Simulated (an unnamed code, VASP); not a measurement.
# Al in VASP and in the unnamed code

Contents of INCAR:

```
SYSTEM = Al
ALGO = Normal ; EDIFF = 1E-6
ENCUT = 520 ; GGA = CA
ISIF = 2 ; ISMEAR = 0
LASPH = .True. ; LCHARG = .True.
LELF = .True. ; LREAL = .False.
LVHAR = .True. ; LWAVE = .False.
NBANDS = 8 ; NELM = 80
PREC = Accurate ; SIGMA = 0.1
```

KPOINTS

```
k-points
0
Gamma
  8 8 8
  0 0 0
```

File POSCAR:

```
Al
1.0
    0.0000000000      2.0248050000      2.0248050000
    2.0248050000      0.0000000000      2.0248050000
    2.0248050000      2.0248050000      0.0000000000
Al
1
Direct
    0.0000000000      0.0000000000      0.0000000000
```

Input for the unnamed code:

```yaml
crystal:
  lattice:
    - [0.0, 2.024805, 2.024805]
    - [2.024805, 0.0, 2.024805]
    - [2.024805, 2.024805, 0.0]
  atoms:
    - { symbol: Al, position: [0.0, 0.0, 0.0] }
basis:
  ecutwfc: 420
kpoints:
  mp_grid: { grid: [8, 8, 8] }
hamiltonian:
  xc: lda
  pseudopotentials: { kind: paw, paw: { folder: soft_1 } }
scf:
  occupations: { method: gaussian, width: 0.1 }
output:
  forces: true
  stress: true
  eigenvalues: true
```

Alike in both runs: task single point; functional LDA; k mesh 8 × 8 × 8; occupations gaussian, width 0.1 eV; no spin polarisation.

|  | VASP | unnamed code |
| --- | --- | --- |
| version | VASP 6.6.1 | unnamed code |
| potentials or method | VASP PAW LDA potentials, release 64 (Al), cutoff 520 eV | scalar-relativistic, plane waves, PAW |
| valence electrons in the cell | 3 | 3 |

|  | VASP | unnamed code | unnamed code less VASP |
| --- | --- | --- | --- |
| gap on the k mesh at the Fermi level (eV) | none | none | - |
| pressure (GPa) | -3.7 | -3.7 | -0.07 |

LDA's correlation is that of Perdew and Zunger in VASP and of Perdew and Wang (1992) in the unnamed code. A gap of «none» marks a metal or a gap that the smearing closes.

Time and hardware:

- unnamed code: 0.2 s of wall time on 2 threads of an Intel Xeon at 2.3 GHz, started by `dft run input.yaml --threads 2 --pin off --max-ram 6144MiB --backend cpu --events-out ev --progress --plain --runs-dir out`.

Each run was timed once on a shared host, so it is rough. A run may also have computed things that aren't shown. The unnamed code was a development build. These times show the scale of the cost.
